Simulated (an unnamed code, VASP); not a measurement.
TeH2NF5: VASP beside the unnamed code

```xyz
18
Lattice="5.1630 -0.1033 -0.1033 -0.1817 9.0830 -0.1817 -2.0876 -0.0576 4.9109" Properties=species:S:1:pos:R:3 pbc="T T T"
Te    0.8029    7.6322    3.4067
Te    2.0604    3.0853    1.1958
H    -0.9855    6.3539    2.2556
H     3.8860    1.8437    2.3301
H     0.3029    6.5758    1.2290
H     2.5840    1.9984    3.3562
N     0.0382    6.2995    2.1836
N     2.8641    1.7559    2.3971
F     1.5947    6.2990    4.4829
F     1.2783    1.7525    0.1171
F     2.3884    7.7032    2.3844
F     0.4786    3.1230    2.2304
F     1.5888    8.8481    4.5986
F     1.2521    4.2927    0.0088
F    -0.7091    7.5710    4.5459
F     3.5720    3.0769    0.0555
F     0.2933    0.0833    2.7139
F     2.7012    4.6317    2.0898
```

Change from the starting cell: equal xy, yz and zx shear strains of -4 %, ions relaxed.

Alike in both runs: functional PBE; k mesh 5 × 3 × 5; occupations fermi-dirac, width 0.02 eV; no spin polarisation.

The unnamed code relaxed the structure, and its values are those at the end. VASP's run is a single point on that final structure, the one shown.

```csv
,VASP,unnamed code
version,VASP 6.6.1,unnamed code
potentials or method,"VASP PAW PBE potentials, release 64 (Te, H, N, F)","plane-wave PAW, scalar-relativistic"
plane-wave cutoff (eV),520,420
valence electrons in the cell,96,116
```

The unnamed code gave:

| Quantity | Value |
| --- | --- |
| gap on the k mesh at the Fermi level (eV) | 2.67 |
| pressure (GPa) | 1.7 |
| rms of the force components (eV/Å) | 0.003 |

Problem. What did VASP give for the same quantities?

Solution. gap on the k mesh at the Fermi level (eV): 2.60; pressure (GPa): 1.5; rms of the force components (eV/Å): 0.025.

With one functional, cell and mesh, what is left measures potentials, basis and numerics. VASP's potentials hold 96 valence electrons a cell and the unnamed code's 116, so a difference there can come from the potentials and not from the codes. The unnamed code's warnings: stress scf threshold loose.

Spin-orbit coupling is off throughout.

Time and hardware:

|  | VASP | unnamed code |
| --- | --- | --- |
| wall time | not given | 6.2 min |
| run on | 1 core | 2 threads |
| processor | Intel Xeon 6975P-C | Arm Neoverse N1 |
| launch command | `mpirun -np 1 vasp_std > vasp.out` | `dft run input.yaml --threads 2 --pin off --max-ram 5120MiB --backend cpu --events-out ev --progress --plain --runs-dir out` |

Each time is that of a single run on a host shared with other jobs, which can slow it. The unnamed code's time covers its whole relaxation, of 6 steps. The unnamed code was a development build.
